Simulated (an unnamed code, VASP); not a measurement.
**CoO in VASP and in the unnamed code**

```
Co O
1.0
     0.00000    2.12351    2.12351
     2.12351    0.00000    2.12351
     2.12351    2.12351    0.00000
Co O
1 1
Cartesian
  0.0000 0.0000 0.0000
  2.1235 2.1235 2.1235
```

Alike in both runs: task single point; functional PBE; k mesh 14 × 14 × 14; occupations gaussian, width 0.05 eV; collinear spin.

```csv
,VASP,unnamed code
version,VASP 6.6.1,unnamed code
potentials or method,"VASP PAW PBE potentials, release 64 (Co, O)","scalar-relativistic, plane waves, PAW"
plane-wave cutoff (eV),600,420
valence electrons in the cell,15,23
```

```tsv
	VASP	unnamed code	unnamed code less VASP
gap on the k mesh at the Fermi level (eV)	none	none	-
pressure (GPa)	-0.5	0.3	+0.76
net moment per atom (μB)	1.46	1.48	+0.017
size of the moment on the site where the two differ most (μB)	2.56	2.51	-0.058
```

Site moments also hang on the region over which each program counts them. A gap of «none» marks a metal or a gap that the smearing closes. VASP's potentials hold 15 valence electrons a cell and the unnamed code's 23, so a difference there can come from the potentials and not from the codes.

Cost of the runs:

|  | VASP | unnamed code |
| --- | --- | --- |
| wall time | not given | 14 s |
| run on | 1 core | 2 threads |
| processor | virtual AMD Turin | Intel Xeon at 2.5 GHz (Skylake/Cascade Lake) |
| launch command | `mpirun -np 1 vasp_std > vasp.out` | `dft run input.yaml --threads 2 --pin off --max-ram 5120MiB --backend cpu --events-out ev --progress --plain --runs-dir out` |

Each time is that of a single run on a host shared with other jobs, which can slow it. A time includes anything else that the run computed. The unnamed code was a development build.
